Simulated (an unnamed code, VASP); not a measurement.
# Ga26BAs27: VASP beside the unnamed code

```
B Ga As
1.0
     0.00000    8.48055    8.48055
     8.48055    0.00000    8.48055
     8.48055    8.48055    0.00000
B Ga As
1 26 27
Direct
  0.99991 0.00041 0.99982
  0.99984 0.00003 0.32814
  0.99985 0.00008 0.67187
  0.99990 0.32826 0.99967
  0.00159 0.33303 0.33261
  0.99992 0.32838 0.67182
  0.99997 0.67234 0.99964
  0.99997 0.67239 0.32781
  0.99977 0.66692 0.66660
  0.32810 0.99997 0.99972
  0.33283 0.00168 0.33270
  0.32796 0.00007 0.67207
  0.33292 0.33291 0.00135
  0.33290 0.33292 0.33265
  0.33376 0.33385 0.66612
  0.32853 0.67202 0.99963
  0.33385 0.66636 0.33359
  0.33381 0.66639 0.66608
  0.67215 0.99996 0.99968
  0.67212 0.00001 0.32802
  0.66670 0.99982 0.66670
  0.67234 0.32825 0.99962
  0.66627 0.33387 0.33362
  0.66627 0.33388 0.66606
  0.66682 0.66690 0.99952
  0.66634 0.66642 0.33353
  0.66677 0.66691 0.66661
  0.07346 0.07360 0.07365
  0.08274 0.08295 0.41709
  0.07336 0.07388 0.77900
  0.08278 0.41740 0.08248
  0.08279 0.41750 0.41705
  0.08358 0.41693 0.74964
  0.07408 0.77942 0.07315
  0.08368 0.75004 0.41652
  0.08366 0.75008 0.74963
  0.41728 0.08281 0.08259
  0.41727 0.08284 0.41718
  0.41671 0.08370 0.74972
  0.41758 0.41721 0.08251
  0.41642 0.41649 0.41625
  0.41641 0.41651 0.75068
  0.41676 0.74996 0.08343
  0.41647 0.75099 0.41620
  0.41670 0.75003 0.74968
  0.77938 0.07366 0.07336
  0.74982 0.08368 0.41668
  0.74985 0.08373 0.74969
  0.74990 0.41688 0.08344
  0.75090 0.41653 0.41620
  0.74992 0.41685 0.74960
  0.74992 0.74997 0.08335
  0.74989 0.74999 0.41659
  0.75006 0.75012 0.74982
```

Alike in both runs: functional PBE; k mesh 1 × 1 × 1; occupations gaussian, width 0.05 eV; collinear spin.

The unnamed code relaxed the structure, and its values are those at the end. VASP's run is a single point on that final structure, the one shown.

|  | VASP | unnamed code |
| --- | --- | --- |
| version | VASP 6.6.1 | unnamed code |
| potentials or method | VASP PAW PBE potentials, release 64 (B, Ga_d, As) | scalar-relativistic, plane waves, PAW |
| plane-wave cutoff (eV) | 420 | 420 |
| valence electrons in the cell | 476 | 746 |

VASP gave:

* rms of the force components (eV/Å): 0.014
* net moment per atom (μB): 0.00

Question: What did the unnamed code give for the same quantities?

Answer: rms of the force components (eV/Å): 0.013; net moment per atom (μB): 0.00.

The functional is the same, so the differences come from potentials, cutoffs and numerics. VASP's potentials hold 476 valence electrons a cell and the unnamed code's 746, so a difference there can come from the potentials and not from the codes. The unnamed code's warnings: seeded moment not kept.

Time and hardware:

- unnamed code: 26 s of wall time on 8 threads of an Intel Xeon 6975P-C (Granite Rapids), started by `dft run input.yaml --threads 8 --pin off --max-ram 16384MiB --backend cpu --events-out ev --progress --plain --runs-dir out`.

Each time is that of a single run on a host shared with other jobs, which can slow it. The unnamed code's time covers its whole relaxation, of 4 steps. The unnamed code was a development build.
